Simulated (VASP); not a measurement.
Set up this calculation in VASP 6.6.1, as the native input.

```
Task                   : single point
Functional             : PBE
Potentials or basis    : VASP PAW PBE potentials, release 64 (H)
Cutoff                 : 400 eV
k mesh                 : 9 × 9 × 4
Occupations            : gaussian, width 0.1 eV
Spin                   : collinear spin
Starting moments       : [1.0, 1.0] μB
Dipole correction      : no
Further INCAR settings : ALGO = Normal; EDIFF = 1e-06; NBANDS = 12
```

The structure of H lies in POSCAR:

```
H
1.0
    3.6648000000      0.0000000000      0.0000000000
   -1.8324000000      3.1738098998      0.0000000000
    0.0000000000      0.0000000000     10.2305000000
H
2
Direct
    0.0000000000      0.0000000000      0.1800000000
    0.0000000000      0.0000000000      0.6800000000
```

These files were run (other wordings do the same):

INCAR

```
ALGO     = Normal         # electronic algorithm
EDIFF    = 1E-6           # SCF threshold, eV
ENCUT    = 400            # plane-wave cutoff, eV
GGA      = PE             # functional
GGA_COMPAT= F            
ISIF     = 2              # what is computed and relaxed
ISMEAR   = 0              # smearing method
ISPIN    = 2              # spin polarisation
LASPH    = T              # aspherical terms in the spheres
LCHARG   = F              # write CHGCAR
LORBIT   = 11             # projections on sites
LREAL    = F              # projectors in reciprocal space
LWAVE    = F              # write WAVECAR
MAGMOM   = 1 1            # initial moments
NBANDS   = 12             # bands
NELM     = 200            # most SCF steps
PREC     = Accurate       # precision mode
SIGMA    = 0.1            # smearing width, eV
```

KPOINTS

```
k-points
0
Gamma
  9 9 4
```

Potentials or basis: VASP PAW PBE potentials, release 64 (H).

Launch:

```console
$ cat potpaw_PBE.64/H/POTCAR > POTCAR
$ mpirun -np 1 vasp_std > vasp.out
```

Results of the run:

```json
{"Pressure": "-0.1 GPa", "Band gap on the k mesh": "6.20 eV", "Net moment": "2.00 μB per cell", "Site moments": "H +0.38 μB", "Valence electrons inside the program's atomic spheres": "H 0.38"}
```

Wall time 63 s on 1 thread of Intel(R) Xeon(R) Platinum 8259CL CPU @ 2.50GHz (Skylake/Cascade Lake), with other jobs on the host, peak memory 0.23 GiB.
